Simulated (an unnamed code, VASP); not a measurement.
AgCl: VASP beside the unnamed code

The input INCAR:

```
ALGO = Normal
EDIFF = 1E-8
ENCUT = 520
GGA = PS
ISIF = 2
ISMEAR = -1
LASPH = T
LCHARG = F
LEFG = T
LREAL = F
LWAVE = F
NBANDS = 16
NELM = 100
PREC = Accurate
SIGMA = 0.01
```

Contents of KPOINTS:

```
k-points
0
Gamma
  9 9 9
```

Contents of POSCAR:

```
AgCl
1.0
    3.3757588216      0.0000000000      0.0000000000
    0.0000000000      3.3757588216      0.0000000000
    0.0000000000      0.0000000000      3.3757588216
Ag Cl
1 1
Direct
    0.0000000000      0.0000000000      0.0000000000
    0.5000000000      0.5000000000      0.5000000000
```

Input for the unnamed code:

```yaml
crystal:
  lattice:
    - [3.3757588216, 0.0, 0.0]
    - [0.0, 3.3757588216, 0.0]
    - [0.0, 0.0, 3.3757588216]
  atoms:
    - { symbol: Ag, position: [0.0, 0.0, 0.0] }
    - { symbol: Cl, position: [0.5, 0.5, 0.5] }
kpoints:
  mp_grid: { grid: [9, 9, 9] }
scf:
  occupations: { method: fermi_dirac, width: 0.01 }
hamiltonian:
  xc: pbesol
  pseudopotentials: { kind: paw }
output:
  forces: true
  stress: true
  eigenvalues: true
  efg: { contact_densities: true }
```

Change from the starting cell: volume scaled by 0.95, PAW files.

Alike in both runs: task electric field gradients; functional PBEsol; k mesh 9 × 9 × 9; occupations fermi-dirac, width 0.01 eV; no spin polarisation.

|  | VASP | unnamed code |
| --- | --- | --- |
| version | VASP 6.6.1 | unnamed code |
| potentials or method | VASP PAW PBE potentials, release 64 (Ag, Cl) | PAW with the unnamed code's default frozen-core files, scalar-relativistic |
| plane-wave cutoff (eV) | 520 | 420 |
| valence electrons in the cell | 18 | 26 |

|  | VASP | unnamed code | unnamed code less VASP |
| --- | --- | --- | --- |
| gap on the k mesh at the Fermi level (eV) | 0.46 | 0.46 | -0.001 |
| pressure (GPa) | -2.4 | -2.3 | +0.11 |

VASP's potentials were made for PBE, not for PBEsol. VASP's potentials hold 18 valence electrons a cell and the unnamed code's 26, so a difference there can come from the potentials and not from the codes.

Run times:

|  | VASP | unnamed code |
| --- | --- | --- |
| wall time | not given | 2.5 s |
| run on | 1 core | 1 thread |
| processor | Intel Xeon 6975P-C (Granite Rapids) | Arm Neoverse V2 |
| launch command | `mpirun -np 1 vasp_std > vasp.out` | `dft run input.yaml --threads 1 --pin off --max-ram 3072MiB --backend cpu --events-out ev --progress --plain --runs-dir out` |

Each run was timed once on a shared host, so it is rough. A time includes anything else that the run computed. The unnamed code was a development build.
